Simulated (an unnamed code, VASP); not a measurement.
## Two plane-wave programs on TiAl2

```
CELL_PARAMETERS angstrom
1.98217 -6.11806 0.00000
1.98217 6.11806 0.00000
0.00000 0.00000 4.04435
ATOMIC_POSITIONS crystal
Ti 0.65618 0.34382 0.00000
Ti 0.34382 0.65618 0.00000
Al 0.00000 0.00000 0.00000
Al 0.82701 0.17299 0.50000
Al 0.17299 0.82701 0.50000
Al 0.50000 0.50000 0.50000
```

Alike in both runs: functional r2SCAN; k mesh 8 × 8 × 8; occupations fermi-dirac, width 0.1 eV; no spin polarisation.

The unnamed code relaxed the structure, and its values are those at the end. VASP's run is a single point on that final structure, the one shown.

|  | VASP | unnamed code |
| --- | --- | --- |
| version | VASP 6.6.1 | unnamed code |
| potentials or method | VASP PAW PBE potentials, release 64 (Ti_sv, Al) | PAW plane waves |
| plane-wave cutoff (eV) | 520 | 500 |
| valence electrons in the cell | 36 | 36 |

```csv
,VASP,unnamed code,unnamed code less VASP
pressure (GPa),-4.3,-4.3,0.00
```

VASP's potentials were made for PBE, not for r2SCAN. The unnamed code's warnings: stress scf threshold loose.

Time and hardware:

|  | unnamed code | VASP |
| --- | --- | --- |
| wall time | 45 s | not given |
| run on | 2 threads | 1 core |
| processor | Intel Xeon Platinum 8488C (Sapphire Rapids) | AMD EPYC 9R45 (Zen 5) |
| launch command | `dft run input.yaml --threads 2 --pin off --max-ram 5632MiB --backend cpu --events-out ev --progress --plain --runs-dir out` | `mpirun -np 1 vasp_std > vasp.out` |

Each run was timed once on a shared host, so it is rough. The unnamed code's time covers its whole relaxation, of 3 steps. The unnamed code was a development build. These times show the scale of the cost.
